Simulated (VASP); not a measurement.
Wanted: the native input for a VASP 6.6.1 run.

```yaml
Task: single point
Functional: PBE
Potentials_or_basis: VASP PAW PBE potentials, release 64 (Y_sv, Cr_pv, Mg)
Cutoff: 520 eV
k_mesh: 5 × 5 × 5
Occupations: fermi-dirac, width 0.05 eV
Spin: collinear spin, ferromagnetic start
Starting_moments: "[0.0, 3.0, 0.0, 0.0, 0.0, 0.0, 0.0, 0.0] μB"
Dipole_correction: no
Further_INCAR_settings: ALGO = Normal; EDIFF = 1e-06; NBANDS = 32
```

The structure of YMg6Cr lies in POSCAR:

```
YMg6Cr
1.0
    5.1163783585      0.0000000000      0.0000000000
    0.0000000000      3.2736367071      5.6821068643
    0.0000000000     -3.2736367071      5.6821068643
Y Cr Mg
1 1 6
Direct
    0.0000000000      0.8259090000      0.8259090000
    0.5000000000      0.6653350000      0.6653350000
    0.5000000000      0.1668110000      0.1668110000
    0.5000000000      0.6664040000      0.1767440000
    0.5000000000      0.1767440000      0.6664040000
    0.0000000000      0.3376130000      0.3376130000
    0.0000000000      0.8205750000      0.3406090000
    0.0000000000      0.3406090000      0.8205750000
```

One way to write it, as run:

INCAR

```
ALGO = Normal
EDIFF = 1E-6
ENCUT = 520
GGA = PE
ISIF = 2
ISMEAR = -1
ISPIN = 2
LASPH = T
LCHARG = F
LMAXMIX = 4
LORBIT = 11
LREAL = F
LWAVE = F
MAGMOM = 0 3 0 0 0 0 0 0
NBANDS = 32
NELM = 150
PREC = Accurate
SIGMA = 0.05
```

KPOINTS

```
k-points
0
Gamma
  5 5 5
```

Potentials or basis: VASP PAW PBE potentials, release 64 (Y_sv, Cr_pv, Mg).

The run is started by

```sh
$ cat potpaw_PBE.64/Y_sv/POTCAR potpaw_PBE.64/Cr_pv/POTCAR potpaw_PBE.64/Mg/POTCAR > POTCAR
$ mpirun -np 1 vasp_std > vasp.out
```

Results of the run:

* Pressure: -0.9 GPa
* Largest force: 0.031 eV/Å
* Net moment: 4.20 μB per cell
* Site moments: Y +0.02; Cr +3.75; Mg -0.01, +0.01 (each value once) μB
* Valence electrons inside the program's atomic spheres: Y 9.50; Cr 10.46; Mg 0.32, 0.35, 0.36 (each value once)

Run time: 13 min on 1 thread of AMD EPYC (Zen 3) (shared host), peak memory 0.53 GiB.
